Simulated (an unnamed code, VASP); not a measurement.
**Tl in VASP and in the unnamed code**

```
CELL_PARAMETERS angstrom
0.00000 3.84667 3.84667
3.84667 0.00000 3.84667
3.84667 3.84667 0.00000
ATOMIC_POSITIONS crystal
Tl 0.62500 0.62500 0.62500
Tl 0.62500 0.62500 0.12500
Tl 0.62500 0.12500 0.62500
Tl 0.12500 0.62500 0.62500
```

Alike in both runs: task relaxation of cell and atoms; functional PBE; k mesh 4 × 4 × 4; occupations gaussian, width 0.1 eV; no spin polarisation.

|  | VASP | unnamed code |
| --- | --- | --- |
| version | VASP 6.6.1 | unnamed code |
| potentials or method | VASP PAW PBE potentials, release 64 (Tl_d), cutoff 600 eV | scalar-relativistic, plane waves, PAW |
| valence electrons in the cell | 52 | 52 |

|  | VASP | unnamed code | unnamed code less VASP |
| --- | --- | --- | --- |
| gap on the k mesh at the Fermi level, each at its own relaxed structure (eV) | none | none | - |
| relaxed volume (Å³/atom) | 51.47 | 50.52 | -0.946 |
| relaxed length of the cell vector where the two differ most in proportion (Å) | 6.628 | 6.587 | -0.0409 |

A gap of «none» marks a metal or a gap that the smearing closes.

Neither program's run includes spin-orbit coupling. Noted on VASP's run: the volume moved by over 15 %.

Time and hardware:

|  | VASP | unnamed code |
| --- | --- | --- |
| wall time | not given | 25 s |
| run on | 1 core | 1 thread |
| processor | Intel Xeon Platinum 8259CL (Skylake/Cascade Lake) | Arm Neoverse V1 |
| launch command | `mpirun -np 1 vasp_std > vasp.out` | `dft run input.yaml --threads 1 --pin off --max-ram 2560MiB --backend cpu --events-out ev --progress --plain --runs-dir out` |

Each run was timed once on a host shared with other jobs, which can slow it. The unnamed code's time covers its whole relaxation, of 10 steps. The unnamed code was a development build.
